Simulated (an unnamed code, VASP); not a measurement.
# BeZn2O3: VASP beside the unnamed code

File INCAR:

```
PREC = Accurate
ENCUT = 600
EDIFF = 1E-7
ISMEAR = 0
SIGMA = 0.15
LREAL = False
LASPH = True
NELM = 120
ALGO = Normal
ISIF = 3
LWAVE = False
LCHARG = False
GGA = PE
IBRION = 2
NSW = 36
EDIFFG = -0.08
GGA_COMPAT = False
NELMIN = 4
```

Contents of KPOINTS:

```
regular mesh
0
Gamma
  3 3 3
```

The input POSCAR:

```
BeZn2O3
1.0
    4.7402038000      0.0000000000      0.0000000000
   -2.3701019000      4.1051369100      0.0000000000
    0.0000000000      0.0000000000      3.7986819200
Be Zn O
1 2 3
Direct
    0.0000000000      0.0000000000      0.5000000000
    0.3333333300      0.6666666700      0.0000000000
    0.6666666700      0.3333333300      0.0000000000
    0.5000000000      0.0000000000      0.0000000000
    0.0000000000      0.5000000000      0.0000000000
    0.5000000000      0.5000000000      0.0000000000
```

Input for the unnamed code:

```yaml
crystal:
  lattice:
    - [4.7402038, 0.0, 0.0]
    - [-2.3701019, 4.10513691, 0.0]
    - [0.0, 0.0, 3.79868192]
  atoms:
    - { symbol: Be, position: [0.0, 0.0, 0.5] }
    - { symbol: Zn, position: [0.33333333, 0.66666667, 0.0] }
    - { symbol: Zn, position: [0.66666667, 0.33333333, 0.0] }
    - { symbol: O, position: [0.5, 0.0, 0.0] }
    - { symbol: O, position: [0.0, 0.5, 0.0] }
    - { symbol: O, position: [0.5, 0.5, 0.0] }
basis:
  ecutwfc: 420
kpoints:
  mp_grid: { grid: [3, 3, 3] }
hamiltonian:
  xc: pbe
scf:
  occupations: { method: gaussian, width: 0.15 }
  lower_state_search: "off"
output:
  forces: true
  stress: true
  eigenvalues: true
relax:
  adjacent_minimum: "off"
  f_tol: 0.08
  max_steps: 16
  cell: { stress_tol: 0.8 }
```

Alike in both runs: task relaxation of cell and atoms; functional PBE; k mesh 3 × 3 × 3; occupations gaussian, width 0.15 eV; no spin polarisation.

```csv
,VASP,unnamed code
version,VASP 6.6.1,unnamed code
potentials or method,"VASP PAW PBE potentials, release 64 (Be, Zn, O), cutoff 600 eV","scalar-relativistic, plane waves, PAW"
valence electrons in the cell,44,44
```

The unnamed code gave:

| Quantity | Value |
| --- | --- |
| gap on the k mesh at the Fermi level, each at its own relaxed structure (eV) | none |
| relaxed volume (Å³/atom) | 15.01 |
| relaxed cell length with the largest relative difference (Å) | 2.532 |

Problem. What did VASP give for the same quantities?

Solution. gap on the k mesh at the Fermi level, each at its own relaxed structure (eV): none; relaxed volume (Å³/atom): 15.04; relaxed cell length with the largest relative difference (Å): 2.643.

A gap of «none» marks a metal or a gap that the smearing closes.

The k mesh is coarse, so the values compare programs but aren't converged. Noted on VASP's run: the volume moved by over 15 %.

Cost of the runs:

|  | VASP | unnamed code |
| --- | --- | --- |
| wall time | not given | 23 s |
| run on | 1 core | 1 thread |
| processor | Intel Xeon 6975P-C (Granite Rapids) | Arm Neoverse V2 |
| launch command | `mpirun -np 1 vasp_std > vasp.out` | `dft run input.yaml --threads 1 --pin off --max-ram 2560MiB --backend cpu --events-out ev --progress --plain --runs-dir out` |

Each time is that of a single run on a shared host, so it is rough. The unnamed code's time covers its whole relaxation, of 17 steps. The unnamed code was a development build.
